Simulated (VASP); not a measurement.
# CsPbCl3 (Pm-3m) in VASP: notebook

Aim: see how the results for CsPbCl3 move with the level of theory and the settings. Levels: RPBE+D4, r2SCAN+rVV10, PBE. Tasks: single point.

Program: VASP 6.6.1. These are calculated values, not measurements. Logs are shortened: lines on timing, memory, paths and dates and some standing lists are left out, and cuts for length are marked.

**1. The cell of the first run**

Symmetry: Pm-3m, No. 221, cubic system. The conventional cell has a = 5.737 Å, b = 5.737 Å, c = 5.737 Å, α = 90.00°, β = 90.00°, γ = 90.00°. Within 3.8 Å of Pb (site symmetry m-3m) lie 6 Cl at 2.87 Å. Within 5.3 Å of Cs (site symmetry m-3m) lie 12 Cl at 4.06 Å and 8 Pb at 4.97 Å. Within 3.8 Å of Cl (site symmetry 4/mmm) lie 2 Pb at 2.87 Å.

**2. Single point, RPBE+D4**

Input file INCAR:

```
PREC = Accurate
ENCUT = 520
EDIFF = 1E-7
ISMEAR = -1
SIGMA = 0.05
LREAL = F
LASPH = T
NELM = 60
ALGO = Normal
ISIF = 2
LWAVE = F
LCHARG = T
GGA = RP
IVDW = 13
LELF = T
LVHAR = T
NBANDS = 30
```

Input file KPOINTS:

```
regular mesh
0
Gamma
  5 5 5
```

Input file POSCAR:

```
CsPbCl3
1.0
    5.7367946067      0.0000000000      0.0000000000
    0.0000000000      5.7367946067      0.0000000000
    0.0000000000      0.0000000000      5.7367946067
Pb Cs Cl
1 1 3
Direct
    0.5000000000      0.5000000000      0.5000000000
    0.0000000000      0.0000000000      0.0000000000
    0.5000000000      0.0000000000      0.5000000000
    0.0000000000      0.5000000000      0.5000000000
    0.5000000000      0.5000000000      0.0000000000
```

Potentials or basis: VASP PAW PBE potentials, release 64 (Pb_d, Cs_sv, Cl).

On the command line:

```sh
> cat potpaw_PBE.64/Pb_d/POTCAR potpaw_PBE.64/Cs_sv/POTCAR potpaw_PBE.64/Cl/POTCAR > POTCAR
> mpirun -np 1 vasp_std > vasp.out
```

OUTCAR:

```text
PREC = Accurate
   ENCUT = 520
   EDIFF = 1E-7
   ISMEAR = -1
   LREAL = F
   LASPH = T
   NELM = 60
   ISIF = 2
   GGA = RP
   IVDW = 13

 ion  position               nearest neighbor table
   1  0.500  0.500  0.500-   3 2.87   4 2.87   5 2.87   5 2.87   3 2.87   4 2.87
   2  0.000  0.000  0.000-
   3  0.500  0.000  0.500-   1 2.87   1 2.87
   4  0.000  0.500  0.500-   1 2.87   1 2.87
   5  0.500  0.500  0.000-   1 2.87   1 2.87

  LATTYP: Found a simple cubic cell.
 ALAT       =     5.7367946067

  Lattice vectors:

 A1 = (   5.7367946067,   0.0000000000,   0.0000000000)
 A2 = (   0.0000000000,   5.7367946067,   0.0000000000)
 A3 = (   0.0000000000,   0.0000000000,   5.7367946067)

Analysis of symmetry for initial positions (statically):
=====================================================================
 Subroutine PRICEL returns:
 Original cell was already a primitive cell.

 Routine SETGRP: Setting up the symmetry group for a
 simple cubic supercell.

 Subroutine GETGRP returns: Found 48 space group operations
 (whereof 48 operations were pure point group operations)
 out of a pool of 48 trial point group operations.

The static configuration has the point symmetry O_h .

Analysis of symmetry for dynamics (positions and initial velocities):
=====================================================================
 Subroutine PRICEL returns:
 Original cell was already a primitive cell.

 Routine SETGRP: Setting up the symmetry group for a
 simple cubic supercell.

 Subroutine GETGRP returns: Found 48 space group operations
 (whereof 48 operations were pure point group operations)
 out of a pool of 48 trial point group operations.

The dynamic configuration has the point symmetry O_h .

 Subroutine INISYM returns: Found 48 space group operations
 (whereof 48 operations are pure point group operations),
 and found     1 'primitive' translations

----------------------------------------------------------------------------------------

                                     Primitive cell

  volume of cell :     188.8026

  direct lattice vectors                    reciprocal lattice vectors
     5.736794607  0.000000000  0.000000000     0.174313370  0.000000000  0.000000000
     0.000000000  5.736794607  0.000000000     0.000000000  0.174313370  0.000000000
     0.000000000  0.000000000  5.736794607     0.000000000  0.000000000  0.174313370

  length of vectors
     5.736794607  5.736794607  5.736794607     0.174313370  0.174313370  0.174313370

  position of ions in fractional coordinates (direct lattice)
     0.500000000  0.500000000  0.500000000
     0.000000000  0.000000000  0.000000000
     0.500000000  0.000000000  0.500000000
     0.000000000  0.500000000  0.500000000
     0.500000000  0.500000000  0.000000000

  ion indices of the primitive-cell ions
   primitive index   ion index
                 1           1
                 2           2
                 3           3
                 4           4
                 5           5

----------------------------------------------------------------------------------------

 KPOINTS: regular mesh

Automatic generation of k-mesh.
 Grid dimensions read from file:
 generate k-points for:    5    5    5

 Generating k-lattice:

  Cartesian coordinates                     Fractional coordinates (reciprocal lattice)
     0.034862674  0.000000000  0.000000000     0.200000000  0.000000000  0.000000000
     0.000000000  0.034862674  0.000000000     0.000000000  0.200000000  0.000000000
     0.000000000  0.000000000  0.034862674     0.000000000  0.000000000  0.200000000

  Length of vectors
     0.034862674  0.034862674  0.034862674

  Shift w.r.t. Gamma in fractional coordinates (k-lattice)
     0.000000000  0.000000000  0.000000000

 Subroutine IBZKPT returns following result:
 ===========================================

 Found     10 irreducible k-points:

 Following reciprocal coordinates:
            Coordinates               Weight
  0.000000  0.000000  0.000000      1.000000
  0.200000  0.000000  0.000000      6.000000
  0.400000  0.000000  0.000000      6.000000
  0.200000  0.200000  0.000000     12.000000
  0.400000  0.200000  0.000000     24.000000
  0.400000  0.400000  0.000000     12.000000
  0.200000  0.200000  0.200000      8.000000
  0.400000  0.200000  0.200000     24.000000
  0.400000  0.400000  0.200000     24.000000
  0.400000  0.400000  0.400000      8.000000
   k-points           NKPTS =     10   k-points in BZ     NKDIM =     10   number of bands    NBANDS=     30
   number of dos      NEDOS =    301   number of ions     NIONS =      5
   total plane-waves  NPLWV = 110592
   dimension x,y,z NGX =    48 NGY =   48 NGZ =   48
   dimension x,y,z NGXF=    96 NGYF=   96 NGZF=   96
   ions per type =               1   1   3
   NGX,Y,Z   is equivalent  to a cutoff of  13.91, 13.91, 13.91 a.u.
   NGXF,Y,Z  is equivalent  to a cutoff of  27.82, 27.82, 27.82 a.u.
 SYSTEM =  unknown system
   PREC   = accura    normal or accurate (medium, high low for compatibility)
   ISTART =      0    job   : 0-new  1-cont  2-samecut
   ICHARG =      2    charge: 1-file 2-atom 10-const
   ISPIN  =      1    spin polarized calculation?
   LNONCOLLINEAR =      F non collinear calculations
   LSORBIT =      F    spin-orbit coupling
   LASPH  =      T    aspherical Exc in radial PAW
   ENCUT  =  520.0 eV  38.22 Ry    6.18 a.u.  10.67 10.67 10.67*2*pi/ulx,y,z
   NELM   =     60;   NELMIN=  2; NELMDL= -5     # of ELM steps
   EDIFF  = 0.1E-06   stopping-criterion for ELM
   LREAL  =      F    real-space projection
   EDIFFG = 0.1E-05   stopping-criterion for IOM
   NSW    =      0    number of steps for IOM
   IBRION =     -1    ionic relax: 0-MD 1-quasi-New 2-CG
   NFREE  =      0    steps in history (QN), initial steepest desc. (CG)
   ISIF   =      2    stress and relaxation
   ISYM   =      2    0-nonsym 1-usesym 2-fastsym
   POTIM  = 0.5000    time-step for ionic-motion
   TEBEG  =    0.0;   TEEND  =   0.0 temperature during run
   PSTRESS=    0.0 pullay stress
   NELECT =      44.0000    total number of electrons
   NUPDOWN=      -1.0000    fix difference up-down
   EMIN   =  10.00;   EMAX   =-10.00  energy-range for DOS
   EFERMI =   0.00;   METHOD = LEGACY
   ISMEAR =    -1;   SIGMA  =   0.05  broadening in eV -4-tet -1-fermi 0-gaus
   EFERMI_NEDOS =   21; number of points for ismear=-14 and -15
   IALGO  =     38    algorithm
   IMIX   =      4    mixing-type and parameters
     AMIX     =   0.40;   BMIX     =  1.00
     AMIX_MAG =   1.60;   BMIX_MAG =  1.00
  volume/ion in A,a.u.               =      37.76       254.82
  Fermi-wavevector in a.u.,A,eV,Ry     =   1.007449  1.903803 13.809282  1.014954
  Thomas-Fermi vector in A             =   2.140255
   LORBIT       =      0    0 simple, 1 ext, 2 COOP (PROOUT), +10 PAW based schemes
   GGA     = RP    functional components
   LHFCALC =     F    Hartree Fock is set to
   AEXX    =    0.0000 exact exchange contribution
   IVDW    =    13    specifies the selected vdW correction
   LEPSILON=     F    determine dielectric tensor
   LRPA    =     F    only Hartree local field effects (RPA)
 non-spin polarized calculation
  energy-cutoff  :      520.00
  volume of cell :      188.80
 maximum number of plane-waves:      5105
 NGX is ok and might be reduce to    48

 number of electron      44.0000012 magnetization

 Free energy of the ion-electron system (eV)
  ---------------------------------------------------
  ext. energy  EPLUGINS =         0.00000000
  ---------------------------------------------------
  free energy    TOTEN  =       -16.59933956 eV

  energy without entropy =      -16.59933956  energy(sigma->0) =      -16.59933956

 E-fermi :   1.6814     XC(G=0):  -7.2007

 val. band max:        0.6025672578   @ k =   0.4000   0.4000   0.4000
 cond. band min:       3.8125484531   @ k =   0.4000   0.4000   0.4000
 fundamental gap:      3.2099811953
 Fermi energy:         1.6813854082

 k-point     1 :       0.0000    0.0000    0.0000
  band No.  band energies     occupation
      1     -20.0071      2.00000
      2     -15.4726      2.00000
      3     -15.4726      2.00000
      4     -15.3251      2.00000
      5     -15.3251      2.00000
      6     -15.3251      2.00000
[... 22 lines left out ...]
     29       7.2367      0.00000
     30       7.2367      0.00000

 k-point     2 :       0.2000    0.0000    0.0000
  band No.  band energies     occupation
      1     -20.0067      2.00000
      2     -15.4725      2.00000
      3     -15.4492      2.00000
      4     -15.3254      2.00000
      5     -15.3254      2.00000
      6     -15.3251      2.00000
[... 22 lines left out ...]
     29       7.0155      0.00000
     30       7.5088      0.00000

 k-point     3 :       0.4000    0.0000    0.0000
  band No.  band energies     occupation
      1     -20.0059      2.00000
      2     -15.4725      2.00000
      3     -15.4105      2.00000
      4     -15.3259      2.00000
      5     -15.3259      2.00000
      6     -15.3251      2.00000
[... 22 lines left out ...]
     29       7.2798      0.00000
     30       8.1110      0.00000

 k-point     4 :       0.2000    0.2000    0.0000
  band No.  band energies     occupation
      1     -20.0062      2.00000
      2     -15.4611      2.00000
      3     -15.4368      2.00000
      4     -15.3257      2.00000
      5     -15.3254      2.00000
      6     -15.3254      2.00000
[... 154 lines left out ...]
     29       7.6505      0.00000
     30       7.8149      0.00000

 k-point     9 :       0.4000    0.4000    0.2000
  band No.  band energies     occupation
      1     -20.0045      2.00000
      2     -15.4172      2.00000
      3     -15.3738      2.00000
      4     -15.3267      2.00000
      5     -15.3262      2.00000
      6     -15.3262      2.00000
[... 22 lines left out ...]
     29       7.6114      0.00000
     30       7.6617      0.00000

 k-point    10 :       0.4000    0.4000    0.4000
  band No.  band energies     occupation
      1     -20.0040      2.00000
      2     -15.3738      2.00000
      3     -15.3738      2.00000
      4     -15.3268      2.00000
      5     -15.3268      2.00000
      6     -15.3267      2.00000
[... 22 lines left out ...]
     29       7.2522      0.00000
     30       8.0396      0.00000

------------------------ aborting loop because EDIFF is reached ----------------------------------------

  DFT-D4 for vdW energy calculation

  Edisp (eV):   -1.59466

  FORCE on cell =-STRESS in cart. coord.  units (eV):
  Direction    XX          YY          ZZ          XY          YZ          ZX
  --------------------------------------------------------------------------------------
  -------------------------------------------------------------------------------------
  Total      -0.05255    -0.05255    -0.05255     0.00000    -0.00000     0.00000
  in kB      -0.44596    -0.44596    -0.44596     0.00000    -0.00000     0.00000
  external pressure =       -0.45 kB  Pullay stress =        0.00 kB

 VOLUME and BASIS-vectors are now :
 -----------------------------------------------------------------------------
  energy-cutoff  :      520.00
  volume of cell :      188.80
      direct lattice vectors                 reciprocal lattice vectors
     5.736794607  0.000000000  0.000000000     0.174313370  0.000000000  0.000000000
     0.000000000  5.736794607  0.000000000     0.000000000  0.174313370  0.000000000
     0.000000000  0.000000000  5.736794607     0.000000000  0.000000000  0.174313370

 POSITION                                       TOTAL-FORCE (eV/Angst)
 -----------------------------------------------------------------------------------
      2.86840      2.86840      2.86840         0.000000      0.000000      0.000000
      0.00000      0.00000      0.00000         0.000000      0.000000      0.000000
      2.86840      0.00000      2.86840         0.000000      0.000000      0.000000
      0.00000      2.86840      2.86840         0.000000      0.000000      0.000000
      2.86840      2.86840      0.00000         0.000000      0.000000      0.000000
 -----------------------------------------------------------------------------------
    total drift:                                0.000000     -0.000000     -0.000000

  FREE ENERGIE OF THE ION-ELECTRON SYSTEM (eV)
  ---------------------------------------------------
  free  energy   TOTEN  =       -18.1939953945 eV

  energy  without entropy=      -18.1939953944  energy(sigma->0) =      -18.19399539
```

Wall time 87 s (1 thread of AMD EPYC 7R13 (Zen 3), shared host); peak memory 0.3 GiB.

What came out:

- Free energy: -18.1940 eV
- Pressure: 0.0 GPa
- Band gap on the k mesh: 3.21 eV
- Dispersion energy per atom: -0.319 eV

Levels at points of the mesh, in eV from the valence-band top:
```csv
k point,band 18,band 19,band 20,band 21,band 22,band 23,band 24,band 25,band 26,band 27
"(0.00, 0.00, 0.00)",-1.63,-1.63,-1.56,-1.56,-1.56,4.47,5.44,5.44,6.30,6.30
```

Caveat: the PAW data sets were made with another functional, which shifts forces and pressure a little; spin-orbit coupling is left out, which moves the levels of the heavy elements; an odd mesh through Γ misses points on the zone boundary, where band edges can lie. RPBE gaps usually lie below the measured ones, often by a third to a half.

(Continued in part 2 of 2.)
